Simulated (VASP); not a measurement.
# Sn10H18 in VASP: single point with PBE

Aim: the single point of Sn10H18 with PBE.

Program: VASP 6.6.1. These are calculated values, not measurements. Logs are shortened: lines on timing, memory, paths and dates and some standing lists are left out, and cuts for length are marked.

**1. The cell of the first run**

The cell holds a cluster in a box, 28 atoms: a = 16.600 Å, b = 16.900 Å, c = 17.200 Å, α = 90.00°, β = 90.00°, γ = 90.00°.

**2. Single point, PBE**

INCAR

```
PREC = Accurate
ENCUT = 520
EDIFF = 1E-6
ISMEAR = 0
SIGMA = 0.05
LREAL = Auto
LASPH = T
NELM = 80
ALGO = Normal
ISIF = 2
LWAVE = F
LCHARG = F
GGA = PE
NBANDS = 99
```

KPOINTS

```
Automatic mesh
0
Gamma
  1 1 1
```

POSCAR

```
Sn5H9
1.0
   16.6000000000      0.0000000000      0.0000000000
    0.0000000000     16.9000000000      0.0000000000
    0.0000000000      0.0000000000     17.2000000000
Sn H
10 18
Direct
    0.4993542498      0.4024334300      0.3075839080
    0.5009180446      0.4003142882      0.6929234312
    0.6127004150      0.3089756246      0.6087762235
    0.5969303957      0.6939291893      0.5935451887
    0.5022589486      0.5916400481      0.5021807738
    0.5984975467      0.4937312427      0.4063623110
    0.3006361132      0.4024255625      0.4993783420
    0.6998881114      0.4003079323      0.5008869233
    0.3878453038      0.3108180634      0.3917517380
    0.4029783281      0.4937310244      0.5950630006
    0.5574911935      0.3424147984      0.2484187532
    0.4471819542      0.4661233269      0.2470409490
    0.5531446968      0.4628622005      0.7546065914
    0.4420624863      0.3399146047      0.7509925352
    0.5614766975      0.2354479534      0.5593467232
    0.6783143544      0.2623116290      0.6720979839
    0.5374161478      0.7535669001      0.6511233976
    0.6565744697      0.7535787658      0.5361040598
    0.6589048634      0.6391976360      0.6533418348
    0.4407538793      0.6487305352      0.4428246645
    0.6593177873      0.5533789440      0.3487023275
    0.2393378299      0.3424009256      0.5554864330
    0.2378980039      0.4661101299      0.4490275643
    0.7600534388      0.3399033533      0.4440866686
    0.7638060021      0.4628517685      0.5512903804
    0.4394570444      0.2378019462      0.4415541512
    0.3224577652      0.2635373400      0.3286475736
    0.3432264289      0.5533789867      0.6537537960
```

Potentials or basis: VASP PAW PBE potentials, release 64 (Sn_d, H).

Launch:

```console
> cat potpaw_PBE.64/Sn_d/POTCAR potpaw_PBE.64/H/POTCAR > POTCAR
> mpirun -np 1 vasp_gam > vasp.out
```

OUTCAR:

```text
PREC = Accurate
   ENCUT = 520
   EDIFF = 1E-6
   ISMEAR = 0
   LREAL = Auto
   LASPH = T
   NELM = 80
   ISIF = 2
   GGA = PE

 ion  position               nearest neighbor table
   1  0.499  0.402  0.308-  12 1.73  11 1.73   9 2.81   6 2.82
   2  0.501  0.400  0.693-  14 1.73  13 1.73   3 2.81  10 2.82
   3  0.613  0.309  0.609-  15 1.73  16 1.73   2 2.81   8 2.81
   4  0.597  0.694  0.594-  19 1.72  17 1.72  18 1.72   5 2.82
   5  0.502  0.592  0.502-  20 1.74   4 2.82  10 2.83   6 2.83
   6  0.598  0.494  0.406-  21 1.74   8 2.82   1 2.82   5 2.83
   7  0.301  0.402  0.499-  23 1.73  22 1.73   9 2.81  10 2.82
   8  0.700  0.400  0.501-  24 1.73  25 1.73   3 2.81   6 2.82
   9  0.388  0.311  0.392-  26 1.73  27 1.73   1 2.81   7 2.81
  10  0.403  0.494  0.595-  28 1.74   2 2.82   7 2.82   5 2.83
  11  0.557  0.342  0.248-   1 1.73
  12  0.447  0.466  0.247-   1 1.73
  13  0.553  0.463  0.755-   2 1.73
  14  0.442  0.340  0.751-   2 1.73
  15  0.561  0.235  0.559-   3 1.73
  16  0.678  0.262  0.672-   3 1.73
[... 10 lines left out ...]
  27  0.322  0.264  0.329-   9 1.73
  28  0.343  0.553  0.654-  10 1.74

  LATTYP: Found a simple orthorhombic cell.
 ALAT       =    16.6000000000
 B/A-ratio  =     1.0180722892
 C/A-ratio  =     1.0361445783

  Lattice vectors:

 A1 = (  16.6000000000,   0.0000000000,   0.0000000000)
 A2 = (   0.0000000000,  16.9000000000,   0.0000000000)
 A3 = (   0.0000000000,   0.0000000000,  17.2000000000)

Analysis of symmetry for initial positions (statically):
=====================================================================
 Subroutine PRICEL returns:
 Original cell was already a primitive cell.

 Routine SETGRP: Setting up the symmetry group for a
 simple orthorhombic supercell.

 Subroutine GETGRP returns: Found  1 space group operations
 (whereof  1 operations were pure point group operations)
 out of a pool of  8 trial point group operations.

The static configuration has the point symmetry C_1 .

Analysis of symmetry for dynamics (positions and initial velocities):
=====================================================================
 Subroutine PRICEL returns:
 Original cell was already a primitive cell.

 Routine SETGRP: Setting up the symmetry group for a
 simple orthorhombic supercell.

 Subroutine GETGRP returns: Found  1 space group operations
 (whereof  1 operations were pure point group operations)
 out of a pool of  8 trial point group operations.

The dynamic configuration has the point symmetry C_1 .

 Subroutine INISYM returns: Found  1 space group operations
 (whereof  1 operations are pure point group operations),
 and found     1 'primitive' translations

----------------------------------------------------------------------------------------

                                     Primitive cell

  volume of cell :    4825.2880

  direct lattice vectors                    reciprocal lattice vectors
    16.600000000  0.000000000  0.000000000     0.060240964  0.000000000  0.000000000
     0.000000000 16.900000000  0.000000000     0.000000000  0.059171598  0.000000000
     0.000000000  0.000000000 17.200000000     0.000000000  0.000000000  0.058139535

  length of vectors
    16.600000000 16.900000000 17.200000000     0.060240964  0.059171598  0.058139535

  position of ions in fractional coordinates (direct lattice)
     0.499354250  0.402433430  0.307583908
     0.500918045  0.400314288  0.692923431
     0.612700415  0.308975625  0.608776224
     0.596930396  0.693929189  0.593545189
     0.502258949  0.591640048  0.502180774
     0.598497547  0.493731243  0.406362311
[... 20 lines left out ...]
     0.322457765  0.263537340  0.328647574
     0.343226429  0.553378987  0.653753796

  ion indices of the primitive-cell ions
   primitive index   ion index
                 1           1
                 2           2
                 3           3
                 4           4
                 5           5
                 6           6
[... 20 lines left out ...]
                27          27
                28          28

----------------------------------------------------------------------------------------

 KPOINTS: Automatic mesh

Automatic generation of k-mesh.
 Grid dimensions read from file:
 generate k-points for:    1    1    1

 Generating k-lattice:

  Cartesian coordinates                     Fractional coordinates (reciprocal lattice)
     0.060240964  0.000000000  0.000000000     1.000000000  0.000000000  0.000000000
     0.000000000  0.059171598  0.000000000     0.000000000  1.000000000  0.000000000
     0.000000000  0.000000000  0.058139535     0.000000000  0.000000000  1.000000000

  Length of vectors
     0.060240964  0.059171598  0.058139535

  Shift w.r.t. Gamma in fractional coordinates (k-lattice)
     0.000000000  0.000000000  0.000000000

 Subroutine IBZKPT returns following result:
 ===========================================

 Found      1 irreducible k-points:

 Following reciprocal coordinates:
            Coordinates               Weight
  0.000000  0.000000  0.000000      1.000000
   k-points           NKPTS =      1   k-points in BZ     NKDIM =      1   number of bands    NBANDS=     99
   number of dos      NEDOS =    301   number of ions     NIONS =     28
   total plane-waves  NPLWV = ******
   dimension x,y,z NGX =   126 NGY =  126 NGZ =  128
   dimension x,y,z NGXF=   252 NGYF=  252 NGZF=  256
   ions per type =              10  18
   NGX,Y,Z   is equivalent  to a cutoff of  12.62, 12.39, 12.37 a.u.
   NGXF,Y,Z  is equivalent  to a cutoff of  25.24, 24.79, 24.74 a.u.
 SYSTEM =  unknown system
   PREC   = accura    normal or accurate (medium, high low for compatibility)
   ISTART =      0    job   : 0-new  1-cont  2-samecut
   ICHARG =      2    charge: 1-file 2-atom 10-const
   ISPIN  =      1    spin polarized calculation?
   LNONCOLLINEAR =      F non collinear calculations
   LSORBIT =      F    spin-orbit coupling
   LASPH  =      T    aspherical Exc in radial PAW
   ENCUT  =  520.0 eV  38.22 Ry    6.18 a.u.  30.86 31.42 31.98*2*pi/ulx,y,z
   NELM   =     80;   NELMIN=  2; NELMDL= -5     # of ELM steps
   EDIFF  = 0.1E-05   stopping-criterion for ELM
   LREAL  =      T    real-space projection
   EDIFFG = 0.1E-04   stopping-criterion for IOM
   NSW    =      0    number of steps for IOM
   IBRION =     -1    ionic relax: 0-MD 1-quasi-New 2-CG
   NFREE  =      0    steps in history (QN), initial steepest desc. (CG)
   ISIF   =      2    stress and relaxation
   ISYM   =      2    0-nonsym 1-usesym 2-fastsym
   POTIM  = 0.5000    time-step for ionic-motion
   TEBEG  =    0.0;   TEEND  =   0.0 temperature during run
   PSTRESS=    0.0 pullay stress
   NELECT =     158.0000    total number of electrons
   NUPDOWN=      -1.0000    fix difference up-down
   EMIN   =  10.00;   EMAX   =-10.00  energy-range for DOS
   EFERMI =   0.00;   METHOD = LEGACY
   ISMEAR =     0;   SIGMA  =   0.05  broadening in eV -4-tet -1-fermi 0-gaus
   EFERMI_NEDOS =   21; number of points for ismear=-14 and -15
   IALGO  =     38    algorithm
   IMIX   =      4    mixing-type and parameters
     AMIX     =   0.40;   BMIX     =  1.00
     AMIX_MAG =   1.60;   BMIX_MAG =  1.00
  volume/ion in A,a.u.               =     172.33      1162.95
  Fermi-wavevector in a.u.,A,eV,Ry     =   0.523744  0.989734  3.732191  0.274308
  Thomas-Fermi vector in A             =   1.543169
   LORBIT       =      0    0 simple, 1 ext, 2 COOP (PROOUT), +10 PAW based schemes
   GGA     = PE    functional components
   LHFCALC =     F    Hartree Fock is set to
   AEXX    =    0.0000 exact exchange contribution
   IVDW    =     0    specifies the selected vdW correction
   LEPSILON=     F    determine dielectric tensor
   LRPA    =     F    only Hartree local field effects (RPA)
 non-spin polarized calculation
 Gauss-broadening in eV      SIGMA  =   0.05
  energy-cutoff  :      520.00
  volume of cell :     4825.29
 maximum number of plane-waves:     64943
 NGX is ok and might be reduce to   126

 number of electron     158.0000009 magnetization

 Free energy of the ion-electron system (eV)
  ---------------------------------------------------
  ext. energy  EPLUGINS =         0.00000000
  ---------------------------------------------------
  free energy    TOTEN  =       -92.25303861 eV

  energy without entropy =      -92.25303861  energy(sigma->0) =      -92.25303861

 E-fermi :  -5.0475     XC(G=0):  -1.3239

 val. band max:       -5.3463163206   @ k =   0.0000   0.0000   0.0000
 cond. band min:      -1.7998151159   @ k =   0.0000   0.0000   0.0000
 fundamental gap:      3.5465012047
 Fermi energy:        -5.0475424261

 k-point     1 :       0.0000    0.0000    0.0000
  band No.  band energies     occupation
      1     -25.2110      2.00000
      2     -25.1972      2.00000
      3     -25.1873      2.00000
      4     -25.1771      2.00000
      5     -25.1616      2.00000
      6     -25.1578      2.00000
[... 83 lines left out ...]
     90      -0.3121      0.00000
     91      -0.1652      0.00000
 [bands above 91 left out]

------------------------ aborting loop because EDIFF is reached ----------------------------------------

  FORCE on cell =-STRESS in cart. coord.  units (eV):
  Direction    XX          YY          ZZ          XY          YZ          ZX
  --------------------------------------------------------------------------------------
  -------------------------------------------------------------------------------------
  Total       -0.4924440     -0.4981266     -0.4509559      0.0115921      0.0304469     -0.0312784
  in kB       -0.1635100     -0.1653968     -0.1497343      0.0038490      0.0101095     -0.0103856
  external PRESSURE =      -0.1595470 kB  Pullay stress =       0.0000000 kB

 VOLUME and BASIS-vectors are now :
 -----------------------------------------------------------------------------
  energy-cutoff  :      520.00
  volume of cell :     4825.29
      direct lattice vectors                 reciprocal lattice vectors
    16.600000000  0.000000000  0.000000000     0.060240964  0.000000000  0.000000000
     0.000000000 16.900000000  0.000000000     0.000000000  0.059171598  0.000000000
     0.000000000  0.000000000 17.200000000     0.000000000  0.000000000  0.058139535

 POSITION                                       TOTAL-FORCE (eV/Angst)
 -----------------------------------------------------------------------------------
      8.28928      6.80112      5.29044        -0.007225      0.000352     -0.021819
      8.31524      6.76531     11.91828        -0.000653      0.005240      0.018460
     10.17083      5.22169     10.47095         0.017630     -0.034868      0.013884
      9.90904     11.72740     10.20898         0.023954      0.015518      0.010357
      8.33750      9.99872      8.63751        -0.011975     -0.000523     -0.014288
      9.93506      8.34406      6.98943         0.019468      0.015811     -0.014676
[... 20 lines left out ...]
      5.35280      4.45378      5.65274         0.017077      0.010089      0.016753
      5.69756      9.35210     11.24457         0.008852     -0.009100     -0.008683
 -----------------------------------------------------------------------------------
    total drift:                               -0.010278     -0.007465     -0.006741

  FREE ENERGIE OF THE ION-ELECTRON SYSTEM (eV)
  ---------------------------------------------------
  free  energy   TOTEN  =       -92.2530386109 eV

  energy  without entropy=      -92.2530386109  energy(sigma->0) =      -92.25303861
```

Run time: 23 min. Hardware: 1 thread of Intel Xeon Platinum 8259CL at 2.50GHz (Skylake/Cascade Lake), shared host; peak memory 2.8 GiB.

What came out:

- Free energy: -92.2530 eV
- Largest force: 0.041 eV/Å
- Gap between the frontier levels: 3.55 eV

Forces in eV/Å, atoms in the order of the input:
```
Sn  -0.007  0.000 -0.022
Sn  -0.001  0.005  0.018
Sn   0.018 -0.035  0.014
Sn   0.024  0.016  0.010
Sn  -0.012 -0.001 -0.014
Sn   0.019  0.016 -0.015
Sn  -0.023 -0.006 -0.002
Sn   0.028  0.006 -0.004
Sn  -0.018 -0.031 -0.004
Sn  -0.028  0.022  0.018
H   -0.010  0.010  0.014
H    0.010 -0.012  0.011
H   -0.010 -0.013 -0.010
H    0.011  0.010 -0.014
H    0.011  0.019  0.011
H   -0.015  0.010 -0.015
H    0.010 -0.012 -0.012
H   -0.012 -0.012  0.010
H   -0.012  0.010 -0.013
H    0.011 -0.010  0.011
H   -0.009 -0.009  0.009
H    0.015  0.010 -0.010
H    0.011 -0.012  0.010
H   -0.014  0.010  0.011
H   -0.010 -0.013 -0.010
H   -0.011  0.018 -0.012
H    0.017  0.010  0.017
H    0.009 -0.009 -0.009
```

Caveat: spin-orbit coupling is left out, which moves the levels of the heavy elements.
